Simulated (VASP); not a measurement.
# Mg (P6_3/mmc) in VASP: single point with PBE

Aim: the single point of Mg with PBE.

All numbers are computed with VASP 6.6.1; they aren't measurements. Logs are shortened: lines on timing, memory, paths and dates and some standing lists are left out, and cuts for length are marked.

## 1. The cell of the first run

The structure is hexagonal, space group P6_3/mmc (No. 194). The conventional cell has a = 3.095 Å, b = 3.095 Å, c = 5.246 Å, α = 90.00°, β = 90.00°, γ = 120.00°. Within 4.1 Å of Mg (site symmetry -6m2) lie 12 Mg at 3.10 to 3.17 Å.

## 2. Single point, PBE

File INCAR:

```
SYSTEM = Mg
ALGO     = Normal         ! electronic algorithm
EDIFF    = 1E-6           ! SCF threshold, eV
ENCUT    = 600            ! plane-wave cutoff, eV
GGA      = PE             ! functional
GGA_COMPAT= .FALSE.      
ISIF     = 2              ! what is computed and relaxed
ISMEAR   = -5             ! smearing method
LASPH    = .TRUE.         ! aspherical terms in the spheres
LCHARG   = .TRUE.         ! write CHGCAR
LELF     = .TRUE.         ! ELF
LREAL    = .FALSE.        ! projectors in reciprocal space
LVHAR    = .TRUE.       
LWAVE    = .FALSE.        ! write WAVECAR
NBANDS   = 9              ! bands
NELM     = 120            ! most SCF steps
PREC     = Accurate       ! precision mode
SIGMA    = 0.1            ! smearing width, eV
```

File KPOINTS:

```
k-points
0
G
  12 12 7
  0 0 0
```

File POSCAR:

```
Mg
1.0
    3.0950015819      0.0000000000      0.0000000000
   -1.5475007910      2.6803499947      0.0000000000
    0.0000000000      0.0000000000      5.2455872340
Mg
2
Direct
    0.6666666667      0.3333333333      0.2500000000
    0.3333333333      0.6666666667      0.7500000000
```

Potentials or basis: VASP PAW PBE potentials, release 64 (Mg).

The run is started by

```bash
$ cat potpaw_PBE.64/Mg/POTCAR > POTCAR
$ mpirun -np 1 vasp_std > vasp.out
```

OUTCAR:

```text
SYSTEM = Mg
   EDIFF = 1E-6
   ENCUT = 600
   GGA = PE
   ISIF = 2
   ISMEAR = -5
   LASPH = .TRUE.
   LREAL = .FALSE.
   NELM = 120
   PREC = Accurate

 ion  position               nearest neighbor table
   1  0.667  0.333  0.250-   2 3.17   2 3.17   2 3.17   2 3.17   2 3.17   2 3.17
   2  0.333  0.667  0.750-   1 3.17   1 3.17   1 3.17   1 3.17   1 3.17   1 3.17

  LATTYP: Found a hexagonal cell.
 ALAT       =     3.0950015819
 C/A-ratio  =     1.6948576908

  Lattice vectors:

 A1 = (   3.0950015819,   0.0000000000,   0.0000000000)
 A2 = (  -1.5475007910,   2.6803499947,   0.0000000000)
 A3 = (   0.0000000000,   0.0000000000,   5.2455872340)

Analysis of symmetry for initial positions (statically):
=====================================================================
 Subroutine PRICEL returns:
 Original cell was already a primitive cell.

 Routine SETGRP: Setting up the symmetry group for a
 hexagonal supercell.

 Subroutine GETGRP returns: Found 24 space group operations
 (whereof 12 operations were pure point group operations)
 out of a pool of 24 trial point group operations.

The static configuration has the point symmetry D_3d.
 The point group associated with its full space group is D_6h.

Analysis of symmetry for dynamics (positions and initial velocities):
=====================================================================
 Subroutine PRICEL returns:
 Original cell was already a primitive cell.

 Routine SETGRP: Setting up the symmetry group for a
 hexagonal supercell.

 Subroutine GETGRP returns: Found 24 space group operations
 (whereof 12 operations were pure point group operations)
 out of a pool of 24 trial point group operations.

The dynamic configuration has the point symmetry D_3d.
 The point group associated with its full space group is D_6h.

 Subroutine INISYM returns: Found 24 space group operations
 (whereof 12 operations are pure point group operations),
 and found     1 'primitive' translations

----------------------------------------------------------------------------------------

                                     Primitive cell

  volume of cell :      43.5158

  direct lattice vectors                    reciprocal lattice vectors
     3.095001582  0.000000000  0.000000000     0.323101612  0.186542803  0.000000000
    -1.547500791  2.680349995  0.000000000     0.000000000  0.373085605  0.000000000
     0.000000000  0.000000000  5.245587234     0.000000000  0.000000000  0.190636426

  length of vectors
     3.095001582  3.095001582  5.245587234     0.373085605  0.373085605  0.190636426

  position of ions in fractional coordinates (direct lattice)
     0.666666667  0.333333333  0.250000000
     0.333333333  0.666666667  0.750000000

  ion indices of the primitive-cell ions
   primitive index   ion index
                 1           1
                 2           2

----------------------------------------------------------------------------------------

 KPOINTS: k-points

Automatic generation of k-mesh.
 Grid dimensions read from file:
 generate k-points for:   12   12    7

 Generating k-lattice:

  Cartesian coordinates                     Fractional coordinates (reciprocal lattice)
     0.026925134  0.015545234  0.000000000     0.083333333  0.000000000  0.000000000
     0.000000000  0.031090467  0.000000000     0.000000000  0.083333333  0.000000000
     0.000000000  0.000000000  0.027233775     0.000000000  0.000000000  0.142857143

  Length of vectors
     0.031090467  0.031090467  0.027233775

  Shift w.r.t. Gamma in fractional coordinates (k-lattice)
     0.000000000  0.000000000  0.000000000

 TETIRR: Found    955 inequivalent tetrahedra from     6048

 Subroutine IBZKPT returns following result:
 ===========================================

 Found     76 irreducible k-points:

 Following reciprocal coordinates:
            Coordinates               Weight
  0.000000  0.000000  0.000000      1.000000
  0.083333  0.000000  0.000000      6.000000
  0.166667  0.000000  0.000000      6.000000
  0.250000  0.000000  0.000000      6.000000
  0.333333  0.000000  0.000000      6.000000
  0.416667  0.000000  0.000000      6.000000
[... 16 lines left out ...]
  0.250000  0.000000  0.142857     12.000000
  0.333333  0.000000  0.142857     12.000000
 [... further k-points ...]
   k-points           NKPTS =     76   k-points in BZ     NKDIM =     76   number of bands    NBANDS=      9
   number of dos      NEDOS =    301   number of ions     NIONS =      2
   total plane-waves  NPLWV =  32928
   dimension x,y,z NGX =    28 NGY =   28 NGZ =   42
   dimension x,y,z NGXF=    56 NGYF=   56 NGZF=   84
   ions per type =               2
   NGX,Y,Z   is equivalent  to a cutoff of  15.04, 15.04, 13.31 a.u.
   NGXF,Y,Z  is equivalent  to a cutoff of  30.08, 30.08, 26.62 a.u.
 SYSTEM =  Mg
   PREC   = accura    normal or accurate (medium, high low for compatibility)
   ISTART =      0    job   : 0-new  1-cont  2-samecut
   ICHARG =      2    charge: 1-file 2-atom 10-const
   ISPIN  =      1    spin polarized calculation?
   LNONCOLLINEAR =      F non collinear calculations
   LSORBIT =      F    spin-orbit coupling
   LASPH  =      T    aspherical Exc in radial PAW
   ENCUT  =  600.0 eV  44.10 Ry    6.64 a.u.   6.18  6.18 10.48*2*pi/ulx,y,z
   NELM   =    120;   NELMIN=  2; NELMDL= -5     # of ELM steps
   EDIFF  = 0.1E-05   stopping-criterion for ELM
   LREAL  =      F    real-space projection
   EDIFFG = 0.1E-04   stopping-criterion for IOM
   NSW    =      0    number of steps for IOM
   IBRION =     -1    ionic relax: 0-MD 1-quasi-New 2-CG
   NFREE  =      0    steps in history (QN), initial steepest desc. (CG)
   ISIF   =      2    stress and relaxation
   ISYM   =      2    0-nonsym 1-usesym 2-fastsym
   POTIM  = 0.5000    time-step for ionic-motion
   TEBEG  =    0.0;   TEEND  =   0.0 temperature during run
   PSTRESS=    0.0 pullay stress
   NELECT =       4.0000    total number of electrons
   NUPDOWN=      -1.0000    fix difference up-down
   EMIN   =  10.00;   EMAX   =-10.00  energy-range for DOS
   EFERMI =   0.00;   METHOD = LEGACY
   ISMEAR =    -5;   SIGMA  =   0.10  broadening in eV -4-tet -1-fermi 0-gaus
   EFERMI_NEDOS =   21; number of points for ismear=-14 and -15
   IALGO  =     38    algorithm
   IMIX   =      4    mixing-type and parameters
     AMIX     =   0.40;   BMIX     =  1.00
     AMIX_MAG =   1.60;   BMIX_MAG =  1.00
  volume/ion in A,a.u.               =      21.76       146.83
  Fermi-wavevector in a.u.,A,eV,Ry     =   0.738833  1.396191  7.427060  0.545873
  Thomas-Fermi vector in A             =   1.832850
   LORBIT       =      0    0 simple, 1 ext, 2 COOP (PROOUT), +10 PAW based schemes
   GGA     = PE    functional components
   LHFCALC =     F    Hartree Fock is set to
   AEXX    =    0.0000 exact exchange contribution
   IVDW    =     0    specifies the selected vdW correction
   LEPSILON=     F    determine dielectric tensor
   LRPA    =     F    only Hartree local field effects (RPA)
 non-spin polarized calculation
 Fermi weights with tetrahedron method with Bloechl corrections
  energy-cutoff  :      600.00
  volume of cell :       43.52
 maximum number of plane-waves:      1467
 NGX is ok and might be reduce to    28

 number of electron       4.0000000 magnetization

 Free energy of the ion-electron system (eV)
  ---------------------------------------------------
  ext. energy  EPLUGINS =         0.00000000
  ---------------------------------------------------
  free energy    TOTEN  =        -2.98130376 eV

  energy without entropy =       -2.98130376  energy(sigma->0) =       -2.98130376

 E-fermi :   2.8920     XC(G=0):  -8.6588

 val. band max:        3.1572103344   @ k =   0.3333   0.3333   0.4286
 cond. band min:       2.5194251107   @ k =   0.3333   0.3333   0.0000
 fundamental gap:     -0.6377852237
 Fermi energy:         2.8919591800

 k-point     1 :       0.0000    0.0000    0.0000
  band No.  band energies     occupation
      1      -4.2469      2.00000
      2       0.9262      2.00000
      3       1.2779      2.00000
      4      14.6419      0.00000
      5      14.6419      0.00000
      6      14.6506      0.00000
      7      14.9710      0.00000
      8      14.9710      0.00000
      9      16.7478      0.00000

 k-point     2 :       0.0833    0.0000    0.0000
  band No.  band energies     occupation
      1      -4.1010      2.00000
      2       1.0592      2.00000
      3       1.4198      2.17140
      4      12.2818      0.00000
      5      13.5001      0.00000
      6      14.1359      0.00000
      7      15.3911      0.00000
      8      16.2401      0.00000
      9      16.8402      0.00000

 k-point     3 :       0.1667    0.0000    0.0000
  band No.  band energies     occupation
      1      -3.6650      2.00000
      2       1.4586      2.00000
      3       1.8399      2.19133
      4       9.6268      0.00000
      5      12.4319      0.00000
      6      12.8053      0.00000
      7      14.3192      0.00000
      8      14.9220      0.00000
      9      16.6057      0.00000

 k-point     4 :       0.2500    0.0000    0.0000
  band No.  band energies     occupation
      1      -2.9429      2.00000
      2       2.1251      2.00360
      3       2.5152      1.08925
      4       7.1569      0.00000
      5      11.2738      0.00000
      6      11.5981      0.00000
      7      11.7984      0.00000
      8      13.6802      0.00000
      9      15.9539      0.00000
[... 205 lines left out ...]
 k-point    22 :       0.1667    0.0000    0.1429
  band No.  band energies     occupation
      1      -3.5537      2.00000
      2       0.2546      2.00000
      3       3.2343      0.36905
      4       9.7183      0.00000
      5      12.5237      0.00000
      6      12.5705      0.00000
      7      13.2782      0.00000
      8      14.6968      0.00000
      9      15.7338      0.00000

 k-point    23 :       0.2500    0.0000    0.1429
  band No.  band energies     occupation
      1      -2.8326      2.00000
      2       0.9418      2.00552
      3       3.8773     -0.05741
      4       7.2659      0.00000
      5      10.4796      0.00000
      6      11.6904      0.00000
      7      12.2543      0.00000
      8      13.9542      0.00000
      9      14.9551      0.00000

 k-point    24 :       0.3333    0.0000    0.1429
  band No.  band energies     occupation
      1      -1.8329      2.00000
      2       1.8809      2.09073
      3       4.4052     -0.02069
      4       5.4166      0.00000
      5       8.3686      0.00000
      6      10.7583      0.00000
      7      11.0951      0.00000
      8      12.8792      0.00000
      9      14.3345      0.00000

 [... further k-points ...]
[... 5 lines left out ...]
  --------------------------------------------------------------------------------------
  -------------------------------------------------------------------------------------
  Total        0.8451515      0.8451515     -0.1134797     -0.0000000     -0.0000000     -0.0000000
  in kB       31.1170681     31.1170681     -4.1781326     -0.0000000     -0.0000000     -0.0000000
  external PRESSURE =      19.3520012 kB  Pullay stress =       0.0000000 kB

 VOLUME and BASIS-vectors are now :
 -----------------------------------------------------------------------------
  energy-cutoff  :      600.00
  volume of cell :       43.52
      direct lattice vectors                 reciprocal lattice vectors
     3.095001582  0.000000000  0.000000000     0.323101612  0.186542803  0.000000000
    -1.547500791  2.680349995  0.000000000     0.000000000  0.373085605  0.000000000
     0.000000000  0.000000000  5.245587234     0.000000000  0.000000000  0.190636426

 POSITION                                       TOTAL-FORCE (eV/Angst)
 -----------------------------------------------------------------------------------
      1.54750      0.89345      1.31140         0.000000      0.000000      0.000000
     -0.00000      1.78690      3.93419        -0.000000      0.000000      0.000000
 -----------------------------------------------------------------------------------
    total drift:                                0.000000     -0.000000      0.000000

  FREE ENERGIE OF THE ION-ELECTRON SYSTEM (eV)
  ---------------------------------------------------
  free  energy   TOTEN  =        -2.9813037571 eV

  energy  without entropy=       -2.9813037571  energy(sigma->0) =       -2.98130376
```

It took 33 s on 1 thread of Intel Xeon 8481C, shared host; peak memory 0.19 GiB.

Results:

| Item | Value |
| --- | --- |
| Free energy | -2.9813 eV |
| Pressure | 1.9 GPa |
| Band gap on the k mesh | zero (bands 2 and 3 overlap by 2.72 eV) |

Stress tensor (GPa, compression positive):
```
 3.11  0.00  0.00
 0.00  3.11  0.00
 0.00  0.00 -0.42
```

Caveat: tetrahedron occupations give inexact forces and stress in metals.
